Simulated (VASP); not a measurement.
# TiO2 in VASP: further runs, part 2 of 2

VASP 6.6.1. The steps go on from the part before.

### 3 Single point, PBE+U (atoms shifted along a free coordinate)

INCAR

```
SYSTEM = TiO2
PREC = Accurate
ENCUT = 520
EDIFF = 1E-6
ISMEAR = 0
SIGMA = 0.05
LREAL = .FALSE.
LASPH = .TRUE.
NELM = 150
ALGO = Normal
ISIF = 2
LWAVE = .FALSE.
LCHARG = .FALSE.
LMAXMIX = 4
LDAU = .TRUE.
LDAUTYPE = 2
LDAUL = 2 -1
LDAUU = 4 0
LDAUJ = 0 0
LDAUPRINT = 1
GGA = PE
NBANDS = 33
```

KPOINTS

```
Automatic mesh
0
G
  6 6 6
  0 0 0
```

POSCAR

```
TiO2
1.0
    2.6701204572     -2.6701946565     -0.0199245427
    2.6701204572      2.6701946565     -0.0199245427
   -2.6338973555      0.0000000000      4.8568563500
Ti O
2 4
Direct
    0.1250069486      0.8749930514      0.2500000000
    0.8749930514      0.1250069486      0.7500000000
    0.3148847788      0.0649080541      0.6297792795
    0.6851152212      0.9350919459      0.3702207205
    0.9350919459      0.6851152212      0.8702207205
    0.0649080541      0.3148847788      0.1297792795
```

Potentials or basis: VASP PAW PBE potentials, release 64 (Ti_sv, O).

On the command line:

```bash
cat potpaw_PBE.64/Ti_sv/POTCAR potpaw_PBE.64/O/POTCAR > POTCAR
mpirun -np 1 vasp_std > vasp.out
```

OUTCAR:

```text
SYSTEM = TiO2
   PREC = Accurate
   ENCUT = 520
   EDIFF = 1E-6
   ISMEAR = 0
   LREAL = .FALSE.
   LASPH = .TRUE.
   NELM = 150
   ISIF = 2
   GGA = PE

 ion  position               nearest neighbor table
   1  0.125  0.875  0.250-   3 1.84   5 1.84   4 1.98   6 1.98   4 1.98   6 1.98
   2  0.875  0.125  0.750-   4 1.84   6 1.84   5 1.98   3 1.98   5 1.98   3 1.98
   3  0.315  0.065  0.630-   1 1.84   2 1.98   2 1.98
   4  0.685  0.935  0.370-   2 1.84   1 1.98   1 1.98
   5  0.935  0.685  0.870-   1 1.84   2 1.98   2 1.98
   6  0.065  0.315  0.130-   2 1.84   1 1.98   1 1.98

  LATTYP: Found a base centered monoclinic cell.
 ALAT       =     5.3403895900
 B/A-ratio  =     0.9999999481
 C/A-ratio  =     1.0345830161
 COS(beta)  =    -0.4832630161

  Lattice vectors:

 A1 = (   2.6701204572,  -2.6701946565,  -0.0199245427)
 A2 = (   2.6701204572,   2.6701946565,  -0.0199245427)
 A3 = (  -2.6338973555,   0.0000000000,   4.8568563500)

Analysis of symmetry for initial positions (statically):
=====================================================================
 Subroutine PRICEL returns:
[... 254 lines left out ...]
 cond. band min:       6.5418926488   @ k =   0.0000   0.0000   0.0000
 fundamental gap:      2.8357033527
 Fermi energy:         3.9986717557

 k-point     1 :       0.0000    0.0000    0.0000
  band No.  band energies     occupation
      1     -53.5629      2.00000
      2     -53.5042      2.00000
      3     -30.1119      2.00000
      4     -29.7531      2.00000
      5     -29.7531      2.00000
      6     -29.6823      2.00000
[... 853 lines left out ...]
     32       9.8557      0.00000
     33      10.0964      0.00000

 [... further k-points ...]

------------------------ aborting loop because EDIFF is reached ----------------------------------------

  FORCE on cell =-STRESS in cart. coord.  units (eV):
  Direction    XX          YY          ZZ          XY          YZ          ZX
  --------------------------------------------------------------------------------------
  -------------------------------------------------------------------------------------
  Total        5.3037017      5.3027665     22.2103007      0.0000000      0.0000000      0.1270693
  in kB      123.1945981    123.1728752    515.9017661      0.0000000      0.0000000      2.9515705
  external PRESSURE =     254.0897465 kB  Pullay stress =       0.0000000 kB

 VOLUME and BASIS-vectors are now :
 -----------------------------------------------------------------------------
  energy-cutoff  :      520.00
  volume of cell :       68.98
      direct lattice vectors                 reciprocal lattice vectors
     2.670120457 -2.670194657 -0.019924543     0.188018323 -0.187252266  0.101963272
     2.670120457  2.670194657 -0.019924543     0.188018323  0.187252266  0.101963272
    -2.633897355  0.000000000  4.856856350     0.001542635  0.000000000  0.206731077

 POSITION                                       TOTAL-FORCE (eV/Angst)
 -----------------------------------------------------------------------------------
      2.01165      2.00261      1.19429         0.000000     -0.000322      0.000000
      0.69470     -2.00261      3.62272        -0.000000      0.000322      0.000000
     -0.64468     -0.66749      3.05118         0.030422      0.000123      4.017292
      3.35102      0.66749      1.76583        -0.030422     -0.000123     -4.017292
      2.03408     -0.66749      4.19426        -0.030422      0.000123     -4.017292
      0.67227      0.66749      0.62275         0.030422     -0.000123      4.017292
 -----------------------------------------------------------------------------------
    total drift:                               -0.000000      0.000000      0.000000

  FREE ENERGIE OF THE ION-ELECTRON SYSTEM (eV)
  ---------------------------------------------------
  free  energy   TOTEN  =       -47.2123287593 eV

  energy  without entropy=      -47.2123287593  energy(sigma->0) =      -47.21232876
```

OSZICAR:

```text
N       E                     dE             d eps       ncg     rms          rms(c)
DAV:   1     0.686774582461E+03    0.68677E+03   -0.24490E+04  4488   0.170E+03
DAV:   2     0.375560283938E+02   -0.64922E+03   -0.60409E+03  4988   0.521E+02
DAV:   3    -0.600589022979E+02   -0.97615E+02   -0.96145E+02  6314   0.193E+02
DAV:   4    -0.662053677741E+02   -0.61465E+01   -0.61310E+01  6731   0.458E+01
DAV:   5    -0.664658650853E+02   -0.26050E+00   -0.26046E+00  5780   0.718E+00    0.346E+01
DAV:   6    -0.464224601878E+02    0.20043E+02   -0.83184E+01  6131   0.943E+01    0.944E+00
DAV:   7    -0.472234909976E+02   -0.80103E+00   -0.13327E+01  5966   0.249E+01    0.880E+00
DAV:   8    -0.471540978074E+02    0.69393E-01   -0.69622E-01  6502   0.736E+00    0.456E+00
DAV:   9    -0.472122665393E+02   -0.58169E-01   -0.37797E-01  5535   0.444E+00    0.932E-01
DAV:  10    -0.472159826945E+02   -0.37162E-02   -0.69281E-02  6501   0.156E+00    0.723E-01
DAV:  11    -0.472124900424E+02    0.34927E-02   -0.11643E-02  5865   0.149E+00    0.117E-01
DAV:  12    -0.472124777335E+02    0.12309E-04   -0.18328E-03  5959   0.384E-01    0.109E-01
DAV:  13    -0.472123198344E+02    0.15790E-03   -0.60118E-04  6565   0.211E-01    0.153E-02
DAV:  14    -0.472123304914E+02   -0.10657E-04   -0.59551E-05  5470   0.709E-02    0.242E-02
DAV:  15    -0.472123289839E+02    0.15075E-05   -0.88529E-06  5433   0.374E-02    0.710E-03
DAV:  16    -0.472123287593E+02    0.22458E-06   -0.36807E-06  4218   0.123E-02
   1 F= -.47212329E+02 E0= -.47212329E+02  d E =-.359841E-18
```

stdout:

```text
POSCAR found type information on POSCAR TiO
 POSCAR found :  2 types and       6 ions
 scaLAPACK will be used
 LDA part: xc-table for (Slater+PW92), standard interpolation
 POSCAR, INCAR and KPOINTS ok, starting setup
 FFT: planning ... GRIDC
 FFT: planning ... GRID_SOFT
 FFT: planning ... GRID
 WAVECAR not read
 entering main loop
```

It took 2.3 min on 1 thread of Intel Xeon 8481C, shared host; peak memory 0.25 GiB.

Results:

```
Free energy            : -47.2123 eV
Pressure               : 25.4 GPa
Largest force          : 4.017 eV/Å
Band gap on the k mesh : 2.84 eV (least direct gap 3.08 eV)
```

Forces in eV/Å, atoms in the order of the input:
```
Ti   0.000  0.000  0.000
Ti   0.000  0.000  0.000
O    0.030  0.000  4.017
O   -0.030  0.000 -4.017
O   -0.030  0.000 -4.017
O    0.030  0.000  4.017
```

Eigenvalues of the final occupation matrices:
```csv
site,spin,trace,eigenvalues
site 1 d,1,0.85,0.08 0.12 0.12 0.23 0.30
site 1 d,2,0.85,0.08 0.12 0.12 0.23 0.30
site 2 d,1,0.85,0.08 0.12 0.12 0.23 0.30
site 2 d,2,0.85,0.08 0.12 0.12 0.23 0.30
```

Caveat: the cell differs from its parent crystal (atoms shifted along a free coordinate); the stress differs along the axes, from 12 to 52 GPa; forces of over 1 eV/Å act on the atoms, so gaps and moduli don't describe the material at rest. A k mesh can miss the band edges.

### 4 Single point, PBE+U (atoms shifted along a free coordinate)

INCAR

```
SYSTEM = TiO2
  PREC = Accurate
  ENCUT = 520
  EDIFF = 1E-6
  ISMEAR = 0
  SIGMA = 0.05
  LREAL = .FALSE.
  LASPH = .TRUE.
  NELM = 150
  ALGO = Normal
  ISIF = 2
  LWAVE = .FALSE.
  LCHARG = .FALSE.
  LMAXMIX = 4
  LDAU = .TRUE.
  LDAUTYPE = 2
  LDAUL = 2 -1
  LDAUU = 4 0
  LDAUJ = 0 0
  LDAUPRINT = 1
  GGA = PE
  NBANDS = 33
```

KPOINTS is that of step 3.

POSCAR

```
TiO2
1.0
    2.6701204572     -2.6701946565     -0.0199245427
    2.6701204572      2.6701946565     -0.0199245427
   -2.6338973555      0.0000000000      4.8568563500
Ti O
2 4
Direct
    0.1250069486      0.8749930514      0.2500000000
    0.8749930514      0.1250069486      0.7500000000
    0.3271550908      0.0771783661      0.6543199035
    0.6728449092      0.9228216339      0.3456800965
    0.9228216339      0.6728449092      0.8456800965
    0.0771783661      0.3271550908      0.1543199035
```

On the command line:

```bash
cat potpaw_PBE.64/Ti_sv/POTCAR potpaw_PBE.64/O/POTCAR > POTCAR
mpirun -np 1 vasp_std > vasp.out
```

Run time: 2.3 min. Hardware: 1 thread of Intel Xeon 8481C, shared host; peak memory 0.25 GiB.

It converged, with:

```yaml
Free_energy: -48.3132 eV
Pressure: 13.5 GPa
Largest_force: 0.893 eV/Å
Band_gap_on_the_k_mesh: 2.86 eV (least direct gap 3.09 eV)
```

Forces in eV/Å, atoms in the order of the input:
```
Ti   0.000  0.000  0.000
Ti   0.000  0.000  0.000
O    0.007  0.000  0.893
O   -0.007  0.000 -0.893
O   -0.007  0.000 -0.893
O    0.007  0.000  0.893
```

Stress tensor (GPa, compression positive):
```
11.61  0.00  0.04
 0.00 11.61  0.00
 0.04  0.00 17.41
```

Levels at points of the mesh, in eV from the valence-band top:
```
           k point  band 20  band 21  band 22  band 23  band 24  band 25  band 26  band 27  band 28  band 29
(0.00, 0.00, 0.00)    -0.76    -0.63    -0.63    -0.35    -0.35     2.86     3.59     4.79     4.79     4.81
(0.50, 0.00, 0.00)    -1.87    -1.75    -0.81    -0.69    -0.63     3.89     4.11     4.21     4.27     4.93
(0.50, 0.50, 0.00)    -2.48    -1.82    -1.82    -0.10    -0.10     3.89     3.89     4.34     4.34     5.48
(0.00, 0.00, 0.50)    -1.38    -1.10    -1.10     0.00     0.00     3.21     3.21     4.51     4.51     5.07
(0.50, 0.00, 0.50)    -1.87    -1.75    -0.81    -0.69    -0.63     3.89     4.11     4.21     4.27     4.93
(0.50, 0.50, 0.50)    -2.48    -1.82    -1.82    -0.10    -0.10     3.89     3.89     4.34     4.34     5.48
```

Eigenvalues of the final occupation matrices:
| site | spin | trace | eigenvalues |
| --- | --- | --- | --- |
| site 1 d | 1 | 0.82 | 0.10 0.11 0.11 0.25 0.26 |
| site 1 d | 2 | 0.82 | 0.10 0.11 0.11 0.25 0.26 |
| site 2 d | 1 | 0.82 | 0.10 0.11 0.11 0.25 0.26 |
| site 2 d | 2 | 0.82 | 0.10 0.11 0.11 0.25 0.26 |

Caveat: the cell differs from its parent crystal (atoms shifted along a free coordinate); the stress differs along the axes, from 12 to 17 GPa.

### 5 The runs side by side

```csv
cell,gap on the mesh (eV),pressure (GPa),largest force (eV/Å)
"as given, atomic positions A",2.69,10.2,0.13
"as given, atomic positions B",2.84,25.4,4.02
"as given, atomic positions C",2.86,13.5,0.89
```

Alike in all rows: task single point; level PBE+U; potentials or basis VASP PAW PBE potentials, release 64 (Ti_sv, O); no spin polarisation; Ti d U = 4.0 eV; k mesh 6 × 6 × 6; cutoff (eV) 520; smearing gaussian 0.05 eV.

Caveats: the stress differs along the axes, from 6 to 12 GPa (at least some runs); the stress differs along the axes, from 12 to 52 GPa (at least some runs); forces of over 1 eV/Å act on the atoms, so gaps and moduli don't describe the material at rest (at least some runs); the stress differs along the axes, from 12 to 17 GPa (at least some runs).

Absolute energies hang on the potentials; compare differences alone.
